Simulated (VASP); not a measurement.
# Si12O25 (a cell with a defect) in VASP: notebook, part 3 of 3

VASP 6.6.1. Earlier steps stand in the parts before.

### 6 Single point, PBE0

POSCAR reads:

```
Si12O25
1.0
   -2.5104095100      4.3481568300      5.5092742100
    5.0208190300      0.0000000000      5.5092742100
    5.0208190300      8.6963136500      0.0000000000
Si O
12 25
Direct
    0.4007036800      0.9357367200      0.0525937300
    0.8935450400      0.4411165000      0.2955307000
   -0.0070981000      0.0183113400      0.2596504300
    0.4916597000      0.5354074600      0.0161459900
    0.0798574200      0.5917369500      0.4621108900
    0.5871016300      0.1021036600      0.1976196300
    0.4075521600      0.9321801800      0.5280481600
    0.9093161700      0.4360785100      0.7914059000
    0.0045782900      0.0106039300      0.7542942800
    0.4869459600      0.5005150000      0.5274003800
    0.0817721400      0.5931380900      0.9646915900
    0.5929052800      0.0700788300      0.6986295700
    0.0431869500      0.4861144600      0.3596096000
    0.5600387800      1.0217791400      0.0726265200
    0.0565580300      0.8250118200      0.3849406500
    0.5406043900      0.3374967000      0.1541529600
    0.1773300900      0.0443793600      0.1143703500
    0.6683605800      0.5121347200      0.3821692100
    0.2981629200      0.4923695300      0.4856123000
    0.8114871200      1.0045730100      0.2117606600
    0.4309506800      0.7010980600      0.1114318100
    0.9364237000      0.2060453000      0.3236260800
    0.4385393500      0.0145305700      0.3518791700
    0.9206184600      0.5534775500      0.1226487500
    0.0517329500      0.4879589300      0.8581565300
    0.5583227600      1.0101300000      0.5701429500
    0.0503932900      0.8272857600      0.8907711100
    0.5320379700      0.3089359300      0.6625457700
    0.1811749000      0.0160724200      0.6058936600
    0.6835530500      0.4712932200      0.8850030100
    0.2997855300      0.5067000800      0.9879275700
    0.8126044700      1.0011488700      0.7163201800
    0.4458890900      0.6952331400      0.5812051600
    0.9770421700      0.2041238900      0.8032290700
    0.4290109100     -0.0076341300      0.8647390300
    0.9223707400      0.5624254000      0.6220897000
    0.5392362000     -0.2240775600      0.8415189900
```

INCAR.step1 reads:

```
ALGO = Normal
EDIFF = 1E-5
ENCUT = 520
GGA = PE
GGA_COMPAT = F
ISIF = 2
ISMEAR = -1
LASPH = T
LREAL = Auto
LWAVE = T
NBANDS = 123
NELM = 120
PREC = Accurate
SIGMA = 0.01
```

INCAR.step2 reads:

```
AEXX = 0.25
ALGO = Normal
EDIFF = 1E-6
ENCUT = 520
GGA = PE
GGA_COMPAT = F
ISIF = 2
ISMEAR = -1
ISTART = 1
LASPH = T
LCHARG = T
LELF = T
LHFCALC = T
LREAL = Auto
LVHAR = T
LWAVE = F
NBANDS = 123
NELM = 120
PREC = Accurate
PRECFOCK = Fast
SIGMA = 0.01
```

KPOINTS reads:

```
k-points
0
Gamma
  1 1 1
```

Potentials or basis: VASP PAW PBE potentials, release 64 (Si, O).

On the command line:

```sh
$ cat potpaw_PBE.64/Si/POTCAR potpaw_PBE.64/O/POTCAR > POTCAR
$ cp INCAR.step1 INCAR
$ mpirun -np 1 vasp_gam > vasp.out
$ cp INCAR.step2 INCAR
$ mpirun -np 1 vasp_gam > vasp.out
```

OUTCAR:

```text
AEXX = 0.25
   EDIFF = 1E-6
   ENCUT = 520
   GGA = PE
   ISIF = 2
   ISMEAR = -1
   ISTART = 1
   LASPH = T
   LHFCALC = T
   LREAL = Auto
   NELM = 120
   PREC = Accurate
   PRECFOCK = Fast

 ion  position               nearest neighbor table
   1  0.401  0.936  0.053-  17 1.61  14 1.61  21 1.61  35 1.74  37 2.53   4 2.96   6 3.04   3 3.06

   2  0.894  0.441  0.296-  18 1.62  22 1.62  13 1.62  24 1.63  11 3.10   3 3.12   5 3.13  10 3.14

[... 411 lines left out ...]
  Total       -9.3138142    -18.5721999    -18.2729280     -0.6221995      1.5384794     -0.3647318
  in kB      -31.0173011    -61.8500114    -60.8533622     -2.0720781      5.1235164     -1.2146470
  external PRESSURE =     -51.2402249 kB  Pullay stress =       0.0000000 kB

 VOLUME and BASIS-vectors are now :
 -----------------------------------------------------------------------------
  energy-cutoff  :      520.00
  volume of cell :      481.10
      direct lattice vectors                 reciprocal lattice vectors
    -2.510409510  4.348156830  5.509274210    -0.099585346  0.057495626  0.090756056
     5.020819030  0.000000000  5.509274210     0.099585346 -0.057495626  0.090756056
     5.020819030  8.696313650  0.000000000     0.049792673  0.086243439 -0.045378028

 POSITION                                       TOTAL-FORCE (eV/Angst)
 -----------------------------------------------------------------------------------
      3.95630      2.19969      7.36282         0.112244     -0.049842      0.023502
      1.45541      6.45530      7.35302         0.012106      0.001963     -0.047028
     -1.09699      6.57529      5.57105         0.034012      0.019351      0.023720
      1.53498      2.27822      5.65839        -0.274466      0.206120     -0.299585
      5.09070      4.36589      3.70000        -0.024535      0.012143      0.015936
      0.03099      4.27137      3.79702        -0.027074     -0.007982      0.016298
[... 29 lines left out ...]
      3.63171      9.42050      8.18015        -0.297281      0.228514      0.112880
      6.76718      9.66280      7.24557         0.824286     -0.206193      0.289922
 -----------------------------------------------------------------------------------
    total drift:                                0.008305     -0.000563      0.002695

  FREE ENERGIE OF THE ION-ELECTRON SYSTEM (eV)
  ---------------------------------------------------
  free  energy   TOTEN  =      -373.9099643663 eV

  energy  without entropy=     -373.9099643663  energy(sigma->0) =     -373.90996437
```

OUTCAR.step1:

```text
EDIFF = 1E-5
   ENCUT = 520
   GGA = PE
   ISIF = 2
[... 433 lines left out ...]
      5.09070      4.36589      3.70000        -0.019769     -0.002607      0.013384
      0.03099      4.27137      3.79702        -0.030986      0.002972     -0.009377
[... 29 lines left out ...]
      3.63171      9.42050      8.18015        -0.004600      0.006012      0.000291
      6.76718      9.66280      7.24557        -0.096162      0.016477     -0.041973
 -----------------------------------------------------------------------------------
    total drift:                                0.003437      0.004086      0.005481

  FREE ENERGIE OF THE ION-ELECTRON SYSTEM (eV)
  ---------------------------------------------------
  free  energy   TOTEN  =      -285.8674072947 eV

  energy  without entropy=     -285.8674072946  energy(sigma->0) =     -285.86740729
```

OSZICAR.step1:

```text
N       E                     dE             d eps       ncg     rms          rms(c)
DAV:   1     0.184025581217E+04    0.18403E+04   -0.12032E+05   254   0.158E+03
DAV:   2    -0.174213384633E+03   -0.20145E+04   -0.19641E+04   313   0.383E+02
DAV:   3    -0.320557466158E+03   -0.14634E+03   -0.14542E+03   284   0.113E+02
DAV:   4    -0.323506124816E+03   -0.29487E+01   -0.29383E+01   308   0.170E+01
DAV:   5    -0.323558789347E+03   -0.52665E-01   -0.52587E-01   300   0.220E+00    0.497E+01
DAV:   6    -0.285704090174E+03    0.37855E+02   -0.16298E+02   276   0.359E+01    0.228E+01
DAV:   7    -0.285841892140E+03   -0.13780E+00   -0.54370E+00   324   0.645E+00    0.886E+00
DAV:   8    -0.285823873013E+03    0.18019E-01   -0.45120E-01   292   0.261E+00    0.334E+00
DAV:   9    -0.285855336585E+03   -0.31464E-01   -0.11901E-01   316   0.162E+00    0.692E-01
DAV:  10    -0.285863558524E+03   -0.82219E-02   -0.25370E-02   284   0.600E-01    0.428E-01
DAV:  11    -0.285866029477E+03   -0.24710E-02   -0.50048E-03   284   0.257E-01    0.235E-01
DAV:  12    -0.285867047159E+03   -0.10177E-02   -0.85773E-04   284   0.119E-01    0.878E-02
DAV:  13    -0.285867383103E+03   -0.33594E-03   -0.30953E-04   276   0.648E-02    0.253E-02
DAV:  14    -0.285867400084E+03   -0.16981E-04   -0.26766E-05   228   0.214E-02    0.160E-02
DAV:  15    -0.285867407295E+03   -0.72103E-05   -0.11563E-05   180   0.126E-02
   1 F= -.28586741E+03 E0= -.28586741E+03  d E =-.729824E-11
```

It took 8.7 min on 1 thread of Oxide Virtual Turin-like, shared host; peak memory 0.53 GiB.

What came out:

* Free energy: -373.9100 eV
* Pressure: -5.1 GPa
* Largest force: 0.960 eV/Å
* Band gap on the k mesh: 6.32 eV

Forces in eV/Å, atoms in the order of the input:
```
Si   0.112 -0.050  0.024
Si   0.012  0.002 -0.047
Si   0.034  0.019  0.024
Si  -0.274  0.206 -0.300
Si  -0.025  0.012  0.016
Si  -0.027 -0.008  0.016
Si   0.016 -0.084 -0.032
Si   0.070  0.021 -0.225
Si   0.076  0.035  0.073
Si   0.016  0.001  0.001
Si  -0.020 -0.003 -0.008
Si   0.097 -0.062  0.170
O    0.306 -0.077 -0.097
O    0.267  0.058 -0.307
O   -0.147 -0.218 -0.152
O   -0.263 -0.191 -0.144
O   -0.154  0.341 -0.164
O   -0.074  0.283 -0.069
O    0.269  0.031  0.140
O    0.293  0.069  0.129
O   -0.196 -0.512  0.273
O   -0.087 -0.285  0.117
O   -0.081  0.245  0.213
O   -0.238  0.248  0.115
O    0.294 -0.061 -0.076
O    0.242  0.163 -0.275
O   -0.222 -0.225 -0.126
O   -0.294 -0.291 -0.059
O   -0.093  0.331 -0.074
O    0.106  0.245  0.184
O    0.280 -0.044  0.204
O    0.222  0.000  0.002
O   -0.098 -0.329  0.105
O   -0.074 -0.288 -0.004
O   -0.873  0.395 -0.049
O   -0.297  0.229  0.113
O    0.824 -0.206  0.290
```

Stress tensor (GPa, compression positive):
```
-3.10 -0.21 -0.12
-0.21 -6.19  0.51
-0.12  0.51 -6.09
```

Caveat: the k points lie up to 0.92 Å⁻¹ apart; the PAW data sets were made with another functional, which shifts forces and pressure a little.

### 7 Single point, PBE0

POSCAR reads:

```
Si12O25
1.0
   -2.5104095100      4.3481568300      5.5092742100
    5.0208190300      0.0000000000      5.5092742100
    5.0208190300      8.6963136500      0.0000000000
Si O
12 25
Direct
    0.3705707900      0.9599788300      0.0520488400
    0.9121135300      0.4324481500      0.2927445000
   -0.0236864900      0.0180238200      0.2747876400
    0.4529212900      0.5391206400      0.0391142600
    0.1299030300      0.5744432700      0.4271532100
    0.5683729800      0.0994667500      0.2144640500
    0.3818823400      0.9430883700      0.5469097600
    0.9302441600      0.4302274500      0.7652129300
   -0.0244208900      0.0091374800      0.7755982300
    0.5065804300      0.5188865300      0.5096325500
    0.0715699800      0.5822029700      0.9614127200
    0.5654073800      0.0902385100      0.7165254500
    0.0990841000      0.4789862100      0.3141944800
    0.5344002700      1.0007283400      0.1054049800
    0.0510567900      0.8123869500      0.3880645500
    0.5402291200      0.3360071200      0.1467803500
    0.1501425700      0.0678432700      0.1271121300
    0.7129290500      0.5448890400      0.3892484000
    0.3599125500      0.5095907600      0.4245299100
    0.7902123300      1.0041136900      0.2323605900
    0.3708802700      0.7256679100      0.1107176200
    0.9138592300      0.1994954800      0.3498438500
    0.4123608000      0.0534388600      0.3733437300
    0.9201368200      0.5143371400      0.1191092800
    0.0519681700      0.4941256800      0.8408106500
    0.5330940300      0.9885206100      0.6091894300
    0.0276699200      0.8194066400      0.9074087900
    0.5335387100      0.3256739900      0.6443817400
    0.1562282500      0.0226033900      0.6294450200
    0.6983850400      0.5556099900      0.7788360100
    0.2967434300      0.5021253500      0.9769012100
    0.7872574800      1.0012216800      0.7336904600
    0.4160036800      0.7090354300      0.5750164100
    0.9312920500      0.1997665600      0.8360945800
    0.4078498600      0.0484054600      0.8759328100
    1.0131759400      0.4748161500      0.5902122600
    0.6322663300     -0.3686335600      0.9078509800
```

INCAR.step1 reads:

```
SYSTEM = Si12O25
PREC = Accurate
ENCUT = 520
EDIFF = 1E-5
ISMEAR = -1
SIGMA = 0.01
LREAL = Auto
LASPH = .TRUE.
NELM = 120
ALGO = Normal
ISIF = 2
LWAVE = .TRUE.
LCHARG = .FALSE.
NBANDS = 123
GGA = PE
GGA_COMPAT = .FALSE.
```

INCAR.step2 reads:

```
SYSTEM = Si12O25
PREC = Accurate
ENCUT = 520
EDIFF = 1E-6
ISMEAR = -1
SIGMA = 0.01
LREAL = Auto
LASPH = .TRUE.
NELM = 120
ALGO = Normal
ISIF = 2
LWAVE = .FALSE.
LCHARG = .FALSE.
GGA = PE
LHFCALC = .TRUE.
AEXX = 0.25
PRECFOCK = Fast
NBANDS = 123
ISTART = 1
GGA_COMPAT = .FALSE.
```

KPOINTS reads:

```
Automatic mesh
0
G
  1 1 1
  0 0 0
```

Potentials or basis: VASP PAW PBE potentials, release 64 (Si, O).

On the command line:

```sh
$ cat potpaw_PBE.64/Si/POTCAR potpaw_PBE.64/O/POTCAR > POTCAR
$ cp INCAR.step1 INCAR
$ mpirun -np 1 vasp_gam > vasp.out
$ cp INCAR.step2 INCAR
$ mpirun -np 1 vasp_gam > vasp.out
```

OUTCAR:

```text
SYSTEM = Si12O25
   PREC = Accurate
   ENCUT = 520
   EDIFF = 1E-6
   ISMEAR = -1
   LREAL = Auto
   LASPH = .TRUE.
   NELM = 120
   ISIF = 2
   GGA = PE
   LHFCALC = .TRUE.
   AEXX = 0.25
   PRECFOCK = Fast
   ISTART = 1

 ion  position               nearest neighbor table
   1  0.371  0.960  0.052-  35 1.62  17 1.63  14 1.63  21 1.64   4 3.04   3 3.04   6 3.11  12 3.13

   2  0.912  0.432  0.293-  18 1.62  24 1.63  22 1.63  13 1.63   5 3.02   3 3.03  11 3.07  10 3.09

   3  0.976  0.018  0.275-  20 1.62  17 1.63  15 1.63  22 1.63   2 3.03   1 3.04   6 3.13
[... 406 lines left out ...]
  Total       -8.5963004    -17.5326633    -16.4362788      0.1888747      1.1456788     -2.2363526
  in kB      -28.6278028    -58.3880980    -54.7368669      0.6289995      3.8153935     -7.4476064
  external PRESSURE =     -47.2509226 kB  Pullay stress =       0.0000000 kB

 VOLUME and BASIS-vectors are now :
 -----------------------------------------------------------------------------
  energy-cutoff  :      520.00
  volume of cell :      481.10
      direct lattice vectors                 reciprocal lattice vectors
    -2.510409510  4.348156830  5.509274210    -0.099585346  0.057495626  0.090756056
     5.020819030  0.000000000  5.509274210     0.099585346 -0.057495626  0.090756056
     5.020819030  8.696313650  0.000000000     0.049792673  0.086243439 -0.045378028

 POSITION                                       TOTAL-FORCE (eV/Angst)
 -----------------------------------------------------------------------------------
      4.15092      2.06393      7.33036         0.037856     -0.020640     -0.025378
      1.35128      6.51181      7.40756         0.043619     -0.007202     -0.006226
     -0.98079      6.63480      5.47808         0.027296     -0.002244     -0.018348
      1.76619      2.30952      5.46543         0.077151      0.076792      0.002770
      4.70272      4.27950      3.88044        -0.053614      0.050704     -0.028918
      0.14934      4.33642      3.67931        -0.035803      0.019330      0.017218
[... 29 lines left out ...]
      5.31424      5.18996      2.68848         0.094041      0.108240      0.168708
      6.14088     10.64415      6.96170        -0.557702     -0.358369     -0.393900
 -----------------------------------------------------------------------------------
    total drift:                               -0.003763     -0.004497      0.003851

  FREE ENERGIE OF THE ION-ELECTRON SYSTEM (eV)
  ---------------------------------------------------
  free  energy   TOTEN  =      -375.4467247682 eV

  energy  without entropy=     -375.4467247682  energy(sigma->0) =     -375.44672477
```

OUTCAR.step1:

```text
SYSTEM = Si12O25
   PREC = Accurate
   ENCUT = 520
   EDIFF = 1E-5
   ISMEAR = -1
   LREAL = Auto
   LASPH = .TRUE.
[... 428 lines left out ...]
      0.14934      4.33642      3.67931        -0.016515     -0.001737      0.014976
[... 29 lines left out ...]
      5.31424      5.18996      2.68848         0.004021      0.001477      0.007945
      6.14088     10.64415      6.96170         0.159641      0.093242      0.026166
 -----------------------------------------------------------------------------------
    total drift:                                0.003657     -0.004239      0.003987

  FREE ENERGIE OF THE ION-ELECTRON SYSTEM (eV)
  ---------------------------------------------------
  free  energy   TOTEN  =      -287.2045210438 eV

  energy  without entropy=     -287.2045210438  energy(sigma->0) =     -287.20452104
```

Wall time 9.3 min (1 thread of Oxide Virtual Turin-like, shared host); peak memory 0.53 GiB.

Results:

- Free energy: -375.4467 eV
- Pressure: -4.7 GPa
- Largest force: 0.826 eV/Å
- Band gap on the k mesh: 7.69 eV

Forces on the atoms (eV/Å):
```
Si   0.038 -0.021 -0.025
Si   0.044 -0.007 -0.006
Si   0.027 -0.002 -0.018
Si   0.077  0.077  0.003
Si  -0.054  0.051 -0.029
Si  -0.036  0.019  0.017
Si   0.010 -0.024 -0.035
Si  -0.121 -0.013  0.025
Si   0.022  0.008 -0.006
Si   0.037  0.011  0.031
Si  -0.007 -0.006  0.005
Si  -0.025  0.007  0.015
O    0.361  0.009 -0.189
O    0.332 -0.050 -0.140
O   -0.211 -0.230 -0.047
O   -0.079 -0.258 -0.155
O   -0.161  0.313 -0.193
O   -0.199  0.085 -0.266
O    0.350  0.159 -0.012
O    0.277  0.041  0.140
O   -0.191 -0.285  0.191
O   -0.180 -0.322  0.224
O   -0.219  0.228  0.119
O   -0.156  0.267  0.243
O    0.237 -0.086 -0.180
O    0.301 -0.068 -0.121
O   -0.248 -0.254 -0.097
O   -0.204 -0.202 -0.074
O   -0.060  0.291 -0.085
O    0.368  0.725  0.144
O    0.347  0.088  0.120
O    0.255  0.044  0.123
O   -0.134 -0.218  0.198
O   -0.153 -0.366  0.184
O   -0.184  0.241  0.121
O    0.094  0.108  0.169
O   -0.558 -0.358 -0.394
```

Stress tensor (GPa, compression positive):
```
-2.86  0.06 -0.74
 0.06 -5.84  0.38
-0.74  0.38 -5.47
```

Caveat: the k points lie up to 0.92 Å⁻¹ apart; the PAW data sets were made with another functional, which shifts forces and pressure a little.

### 8 Overview

```csv
level,cell,grid for exact exchange (PRECFOCK),share of exact exchange,gap on the mesh (eV),pressure (GPa),largest force (eV/Å)
PBE,"as given, atomic positions A",-,-,4.75,1.2,0.18
PBE,"as given, atomic positions B",-,-,4.70,1.2,0.19
PBE0,"as given, atomic positions B",Fast,0.25,7.74,-4.7,0.89
PBE0,"as given, atomic positions C",Fast,0.25,6.32,-5.1,0.96
PBE0,"as given, atomic positions A",Fast,0.25,7.69,-4.7,0.83
```

Alike in all rows: task single point; potentials or basis VASP PAW PBE potentials, release 64 (Si, O); no spin polarisation; k mesh 1 × 1 × 1; cutoff (eV) 520; smearing fermi-dirac 0.01 eV.

Caveats: all runs use coarse meshes; the PAW data sets were made with another functional, which shifts forces and pressure a little (at least some runs).

Total energies depend on the potentials used, so only differences within one code and one set of settings carry meaning.
